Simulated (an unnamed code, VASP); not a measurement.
# NaBe3: VASP beside the unnamed code

INCAR

```
SYSTEM = NaBe3
  PREC = Accurate
  ENCUT = 600
  EDIFF = 1E-7
  ISMEAR = 0
  SIGMA = 0.1
  LREAL = .False.
  LASPH = .True.
  NELM = 100
  ALGO = Normal
  ISIF = 3
  LWAVE = .False.
  LCHARG = .False.
  GGA = PE
  IBRION = 2
  NSW = 100
  EDIFFG = -0.01
```

KPOINTS

```
regular mesh
0
Gamma
  14 14 14
  0 0 0
```

File POSCAR:

```
NaBe3
1.0
    0.0000000000      2.8780872986      2.8780872986
    2.8780872986      0.0000000000      2.8780872986
    2.8780872986      2.8780872986      0.0000000000
Na Be
1 3
Direct
    0.0000000000      0.0000000000      0.0000000000
    0.5000000000      0.5000000000      0.5000000000
    0.2500000000      0.2500000000      0.2500000000
    0.7500000000      0.7500000000      0.7500000000
```

Input for the unnamed code:

```yaml
crystal:
  lattice:
    - [0.0, 2.8780872986, 2.8780872986]
    - [2.8780872986, 0.0, 2.8780872986]
    - [2.8780872986, 2.8780872986, 0.0]
  atoms:
    - { symbol: Na, position: [0.0, 0.0, 0.0] }
    - { symbol: Be, position: [0.5, 0.5, 0.5] }
    - { symbol: Be, position: [0.25, 0.25, 0.25] }
    - { symbol: Be, position: [0.75, 0.75, 0.75] }
basis:
  ecutwfc: 420
kpoints:
  mp_grid: { grid: [14, 14, 14] }
hamiltonian:
  xc: pbe
scf:
  occupations: { method: gaussian, width: 0.1 }
output:
  forces: true
  stress: true
  eigenvalues: true
relax:
  adjacent_minimum: "off"
  f_tol: 0.01
  max_steps: 80
  cell: { stress_tol: 0.05 }
```

Alike in both runs: task relaxation of cell and atoms; functional PBE; k mesh 14 × 14 × 14; occupations gaussian, width 0.1 eV; no spin polarisation.

|  | VASP | unnamed code |
| --- | --- | --- |
| version | VASP 6.6.1 | unnamed code |
| potentials or method | VASP PAW PBE potentials, release 64 (Na_pv, Be) | scalar-relativistic, plane waves, PAW |
| plane-wave cutoff (eV) | 600 | 420 |
| valence electrons in the cell | 13 | 15 |

The unnamed code gave:

| Quantity | Value |
| --- | --- |
| gap on the k mesh at the Fermi level, each at its own relaxed structure (eV) | none |
| relaxed volume (Å³/atom) | 11.94 |
| relaxed length of the cell vector where the two differ most in proportion (Å) | 4.073 |

**Question.** Which values does VASP return?

**Answer.** gap on the k mesh at the Fermi level, each at its own relaxed structure (eV): none; relaxed volume (Å³/atom): 11.95; relaxed length of the cell vector where the two differ most in proportion (Å): 4.074.

A gap of «none» marks a metal or a gap that the smearing closes. VASP's potentials hold 13 valence electrons a cell and the unnamed code's 15, so a difference there can come from the potentials and not from the codes.

Time and hardware:

- unnamed code: 17 s of wall time on 1 thread of an Arm Neoverse N1, started by `dft run input.yaml --threads 1 --pin off --max-ram 2560MiB --backend cpu --events-out ev --progress --plain --runs-dir out`.

Each time is that of a single run on a shared host, so it is rough. The unnamed code's time covers its whole relaxation, of 3 steps. The unnamed code was a development build.
